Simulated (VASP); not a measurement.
The system is Ca9Mg2Si5.

```
Mg Si Ca
1.0
     7.95337    0.00000    0.00000
     0.00000    7.95337    0.00000
     0.00000    0.00000    7.95337
Mg Si Ca
2 5 9
Direct
  0.00218 0.00088 0.00164
  0.75504 0.75329 0.25182
  0.49761 0.00208 0.99970
  0.25684 0.24794 0.25109
  0.49839 0.00457 0.49957
  0.00004 0.49226 0.50205
  0.25310 0.75499 0.24884
  0.00020 0.49515 0.99882
  0.00030 0.00074 0.51104
  0.49971 0.50147 0.99826
  0.74756 0.25265 0.25017
  0.25119 0.24903 0.75160
  0.49070 0.50071 0.50443
  0.74922 0.25296 0.75352
  0.25033 0.74897 0.74754
  0.75108 0.75075 0.75363
```

* Program: VASP 6.6.1
* Task: relaxation of cell and atoms
* Functional: PBE
* Potentials or basis: VASP PAW PBE potentials, release 64 (Mg, Si, Ca_sv)
* Cutoff: 600 eV
* k mesh: 2 × 2 × 2, shifted
* Occupations: gaussian, width 0.1 eV
* Spin: no spin polarisation

At the start: pressure -3.3 GPa; volume 31.44 Å³/atom.

Question: Where does the relaxation end?

Answer: Over 37 steps the energy falls by 475.1 meV/atom and the volume is 27.48 Å³/atom (-12.6 %); space group P1 (No. 1, to 0.1 Å) before and after.

Step by step:
| step | energy change (eV) | largest force (eV/Å) | pressure (GPa) | volume (Å³) |
| --- | --- | --- | --- | --- |
| 1 | 0.0000 | 1.4832 | -3.33 | 503.10 |
| 2 | -1.2640 | 1.4811 | -1.66 | 456.99 |
| 3 | -1.8750 | 1.4488 | 1.90 | 404.09 |
| 4 | -2.5426 | 1.1211 | 1.88 | 405.20 |
| 5 | -3.0561 | 1.1365 | 2.43 | 407.09 |
| 6 | -3.7200 | 1.2116 | -0.55 | 444.77 |
| 7 | -3.7848 | 1.2779 | -1.53 | 461.76 |
| 8 | -4.5212 | 1.5397 | -1.39 | 459.97 |
| 9 | -4.1083 | 4.5491 | 1.93 | 450.66 |
| 10 | -4.9928 | 1.4437 | -1.02 | 457.76 |
| 11 | -5.0944 | 2.0528 | -0.22 | 455.06 |
| 12 | -5.1182 | 1.5913 | -0.56 | 456.09 |
| 13 | -5.7397 | 1.7817 | 0.69 | 442.32 |
| 14 | -5.7506 | 2.0575 | 0.95 | 440.38 |
| 15 | -6.2737 | 0.7095 | -0.35 | 451.04 |
| 16 | -6.2749 | 0.7167 | -0.39 | 451.65 |
| 17 | -6.5268 | 0.4700 | 0.01 | 445.11 |
| 18 | -6.6335 | 0.4955 | 0.67 | 437.11 |
| 19 | -6.8036 | 0.4850 | -0.33 | 448.43 |
| 20 | -6.8249 | 0.5380 | -0.75 | 454.07 |
| 21 | -6.9787 | 0.3669 | -0.17 | 447.60 |
| 22 | -7.0264 | 0.4938 | 0.48 | 441.57 |
| 23 | -7.1846 | 0.4081 | 0.07 | 445.75 |
| 24 | -7.2374 | 0.4226 | -0.26 | 449.55 |
| 25 | -7.3767 | 0.3083 | -0.05 | 444.73 |
| 26 | -7.4443 | 0.4083 | 0.37 | 438.12 |
| 27 | -7.5166 | 0.2496 | -0.46 | 445.85 |
| 28 | -7.5167 | 0.2510 | -0.49 | 446.12 |
| 29 | -7.5582 | 0.2010 | 0.43 | 434.87 |
| 30 | -7.5606 | 0.1568 | 0.25 | 436.95 |
| 31 | -7.5858 | 0.1150 | -0.04 | 440.01 |
| 32 | -7.5861 | 0.1262 | -0.08 | 440.38 |
| 33 | -7.5944 | 0.0760 | 0.10 | 438.69 |
| 34 | -7.5948 | 0.0679 | 0.15 | 438.24 |
| 35 | -7.5984 | 0.0468 | -0.15 | 441.67 |
| 36 | -7.5987 | 0.0450 | -0.09 | 440.94 |
| 37 | -7.6017 | 0.0346 | 0.01 | 439.65 |

Final structure:
```
Mg Si Ca
1.0
     7.40727   -0.20765   -0.08341
    -0.21924    6.89341   -0.12620
    -0.10154   -0.14110    8.62184
Mg Si Ca
2 5 9
Direct
  0.92532 0.98323 0.03122
  0.74728 0.74270 0.33160
  0.52022 0.01082 0.98553
  0.28808 0.18558 0.12966
  0.47980 0.95028 0.50626
  0.97724 0.46953 0.51303
  0.38789 0.86508 0.22525
  0.05692 0.52697 0.14529
  0.10149 0.03971 0.41478
  0.53508 0.53732 0.03171
  0.68449 0.21058 0.29771
  0.22674 0.24844 0.78513
  0.37025 0.51332 0.43912
  0.72803 0.22878 0.72150
  0.23074 0.75924 0.75927
  0.74392 0.73686 0.70666
```

Timing: the PBE cell relaxation behind this (16 atoms in its input) needed 72 min of wall time on one MPI rank of Intel Xeon 6975P-C (Granite Rapids). Launch command: `mpirun -np 1 vasp_std > vasp.out`. The host was shared with other jobs.
